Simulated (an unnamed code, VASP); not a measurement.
Al2Ru: VASP beside the unnamed code

File INCAR:

```
SYSTEM = Al2Ru
PREC = Accurate ; ENCUT = 520
EDIFF = 1E-6 ; ISMEAR = 0
SIGMA = 0.1 ; LREAL = .FALSE.
LASPH = .TRUE. ; NELM = 100
ALGO = Normal ; ISIF = 2
LWAVE = .FALSE. ; LCHARG = .TRUE.
GGA = PS ; LELF = .TRUE.
LVHAR = .TRUE. ; NBANDS = 17
```

Contents of KPOINTS:

```
Automatic mesh
0
G
  18 18 18
  0 0 0
```

Contents of POSCAR:

```
Al2Ru
1.0
   -1.4040812800      1.5190080302      4.0744975039
    1.5729535036     -1.5190080302      4.1369143687
    1.4040812800      1.5190080302     -4.0744975039
Al Ru
2 1
Direct
    0.6620781682      0.6709134803      0.0088353121
    0.3379218318      0.3290865197     -0.0088353121
    0.0000000000      0.0000000000      0.0000000000
```

Input for the unnamed code:

```yaml
crystal:
  lattice:
    - [-1.40408128, 1.5190080302, 4.0744975039]
    - [1.5729535036, -1.5190080302, 4.1369143687]
    - [1.40408128, 1.5190080302, -4.0744975039]
  atoms:
    - { symbol: Al, position: [0.6620781682, 0.6709134803, 0.0088353121] }
    - { symbol: Al, position: [0.3379218318, 0.3290865197, -0.0088353121] }
    - { symbol: Ru, position: [0.0, 0.0, 0.0] }
basis:
  ecutwfc: 420
kpoints:
  mp_grid: { grid: [18, 18, 18] }
hamiltonian:
  xc: pbesol
scf:
  occupations: { method: gaussian, width: 0.1 }
output:
  forces: true
  stress: true
  eigenvalues: true
  populations: true
```

Alike in both runs: task single point; functional PBEsol; k mesh 18 × 18 × 18; occupations gaussian, width 0.1 eV; no spin polarisation.

|  | VASP | unnamed code |
| --- | --- | --- |
| version | VASP 6.6.1 | unnamed code |
| potentials or method | VASP PAW PBE potentials, release 64 (Al, Ru_pv), cutoff 520 eV | scalar-relativistic, plane waves, PAW |
| valence electrons in the cell | 20 | 22 |

```csv
,VASP,unnamed code,unnamed code less VASP
gap on the k mesh at the Fermi level (eV),none,none,-
pressure (GPa),22.6,22.4,-0.18
"traceless stress, the component that is largest in VASP (GPa)",-9.26,-9.24,+0.019
rms of the force components (eV/Å),0.231,0.231,-0.0008
```

VASP's potentials were made for PBE, not for PBEsol. Atom by atom the forces differ by 0.001 eV/Å (rms over components). A gap of «none» marks a metal or a gap that the smearing closes. With one functional, cell and mesh, what is left measures potentials, basis and numerics. VASP's potentials hold 20 valence electrons a cell and the unnamed code's 22, so a difference there can come from the potentials and not from the codes.

Run times:

|  | VASP | unnamed code |
| --- | --- | --- |
| wall time | not given | 26 s |
| run on | 1 core | 1 thread |
| processor | AMD EPYC 7R43 (Zen 3) | not recorded |
| launch command | `mpirun -np 1 vasp_std > vasp.out` | `dft run input.yaml --threads 1 --pin off --max-ram 1331MiB --backend cpu --events-out ev --progress --plain --runs-dir out` |

Each time is that of a single run on a host shared with other jobs, which can slow it. A run may also have computed things that aren't shown. The unnamed code was a development build.
